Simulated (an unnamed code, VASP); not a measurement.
## SnO2: VASP beside the unnamed code

Contents of INCAR:

```
  ALGO = Normal
  EDIFF = 1E-6
  EDIFFG = -0.01
  ENCUT = 600
  GGA = CA
  IBRION = 2
  ISIF = 3
  ISMEAR = 0
  LASPH = True
  LCHARG = False
  LREAL = False
  LWAVE = False
  NELM = 80
  NSW = 80
  PREC = Accurate
  SIGMA = 0.01
```

File KPOINTS:

```
k-points
0
Gamma
  8 8 8
```

The input POSCAR:

```
SnO2
1.0
   -2.0000690000      2.0000690000      5.1236790000
    2.0000690000     -2.0000690000      5.1236790000
    2.0000690000      2.0000690000     -5.1236790000
Sn O
2 4
Direct
    0.7500000000      0.2500000000      0.5000000000
    0.0000000000      0.0000000000      0.0000000000
    0.7965230000      0.7965230000      0.0000000000
    0.9534770000      0.4534770000      0.5000000000
    0.2034770000      0.2034770000      0.0000000000
    0.5465230000      0.0465230000      0.5000000000
```

Input for the unnamed code:

```yaml
crystal:
  lattice:
    - [-2.000069, 2.000069, 5.123679]
    - [2.000069, -2.000069, 5.123679]
    - [2.000069, 2.000069, -5.123679]
  atoms:
    - { symbol: Sn, position: [0.75, 0.25, 0.5] }
    - { symbol: Sn, position: [0.0, 0.0, 0.0] }
    - { symbol: O, position: [0.796523, 0.796523, 0.0] }
    - { symbol: O, position: [0.953477, 0.453477, 0.5] }
    - { symbol: O, position: [0.203477, 0.203477, 0.0] }
    - { symbol: O, position: [0.546523, 0.046523, 0.5] }
basis:
  ecutwfc: 470.0
kpoints:
  mp_grid: { grid: [8, 8, 8] }
hamiltonian:
  xc: lda
scf:
  convergence: { dr2_threshold: 1.0e-09 }
  occupations: { method: fixed }
relax:
  cell: { stress_tol: 0.05 }
output:
  write_density: true
```

Alike in both runs: task relaxation of cell and atoms; functional LDA; k mesh 8 × 8 × 8; no spin polarisation.

|  | VASP | unnamed code |
| --- | --- | --- |
| version | VASP 6.6.1 | unnamed code |
| potentials or method | VASP PAW LDA potentials, release 64 (Sn_d, O) | plane waves, PAW |
| plane-wave cutoff (eV) | 600 | 470 |
| occupations | gaussian, width 0.01 eV | fixed |
| valence electrons in the cell | 52 | 52 |

The unnamed code gave:

```
relaxed volume (Å³/atom)                                                      : 13.39
relaxed length of the cell vector where the two differ most in proportion (Å) : 5.814
```

Task: Which values does VASP return?

Result: Relaxed volume (Å³/atom): 13.43; relaxed length of the cell vector where the two differ most in proportion (Å): 5.818.

LDA's correlation is that of Perdew and Zunger in VASP and of Perdew and Wang (1992) in the unnamed code. The unnamed code's warnings: stress scf threshold loose.

Run times:

- unnamed code: 37 s of wall time on 1 thread of an Arm Neoverse V1, started by `dft run input.yaml --threads 1 --pin off --max-ram 3072MiB --backend cpu --events-out ev --progress --plain --runs-dir out`.

Each time is that of a single run on a shared host, so it is rough. The unnamed code's time covers its whole relaxation, of 4 steps. The unnamed code was a development build.
